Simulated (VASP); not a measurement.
Runs of VASP 6.6.1 on BN. The structure is that of space group P6_3/mmc (No. 194), or close to it. The cells are those of the table. 

```csv
cell,k mesh,gap on the mesh (eV),pressure (GPa)
"a = 2.468, b = 2.468, c = 5.166 Å, angles 90.0, 90.0, 120.0°, 4 atoms",18 × 18 × 6,(a),24.9
"a = 2.501, b = 2.501, c = 6.147 Å, angles 90.0, 90.0, 120.0°, 4 atoms",18 × 18 × 6,4.13,2.9
"a = 2.485, b = 2.485, c = 5.568 Å, angles 90.0, 90.0, 120.0°, 4 atoms",12 × 12 × 4,(b),12.4
"a = 2.485, b = 2.485, c = 5.568 Å, angles 90.0, 90.0, 120.0°, 4 atoms",18 × 18 × 6,4.01,12.4
```

Alike in all rows: task single point; level PBE+D4; potentials or basis VASP PAW PBE potentials, release 64 (B, N); no spin polarisation; cutoff (eV) 600; smearing gaussian 0.02 eV.

Q: Fill in the values left out.

A: (a) 3.89; (b) 4.02.

Caveats: the cell stands under pressure (at least some runs).

A k mesh can miss the band edges.

Timing: 4 timed runs behind this (PBE+D4 single point; inputs of 4 atoms) needed 20 to 80 s of wall time each, on one MPI rank of Intel Xeon 8481C or Intel Xeon Platinum 8375C (Ice Lake). Launch command: `mpirun -np 1 vasp_std > vasp.out`. The hosts were shared with other jobs, which can slow a run.
